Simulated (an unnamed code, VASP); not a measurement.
One calculation of InGa2As3, two programs

```
Ga As In
1.0
    -2.11983    6.36726    3.00939
     2.11983   -6.36726    3.00939
     2.11983    6.36726   -3.00939
Ga As In
2 3 1
Direct
  0.66955 0.00053 0.66903
  0.33150 0.00053 0.33097
  0.43691 0.26235 0.17456
  0.08779 0.26235 0.82544
  0.72386 0.22386 0.50000
  0.00039 0.00039 0.00000
```

Alike in both runs: task single point; functional PBE; k mesh 6 × 6 × 6; occupations fermi-dirac, width 0.02 eV; no spin polarisation.

```csv
,VASP,unnamed code
version,VASP 6.6.1,unnamed code
potentials or method,"VASP PAW PBE potentials, release 64 (Ga_d, As, In_d)","plane waves, PAW"
plane-wave cutoff (eV),520,420
valence electrons in the cell,54,84
```

The unnamed code gave:

- pressure (GPa): -2.8
- rms of the force components (eV/Å): 0.018

Task: What did VASP give for the same quantities?

Result: Pressure (GPa): -2.7; rms of the force components (eV/Å): 0.020.

With one functional, cell and mesh, what is left measures potentials, basis and numerics. VASP's potentials hold 54 valence electrons a cell and the unnamed code's 84, so a difference there can come from the potentials and not from the codes.

Cost of the runs:

- unnamed code: 29 s of wall time on 2 threads of an Arm Neoverse N1, started by `dft run input.yaml --threads 2 --pin off --max-ram 3686MiB --backend cpu --events-out ev --progress --plain --runs-dir out`.

Each run was timed once on a shared host, so it is rough. A run may also have computed things that aren't shown. The unnamed code was a development build. These times show the scale of the cost.
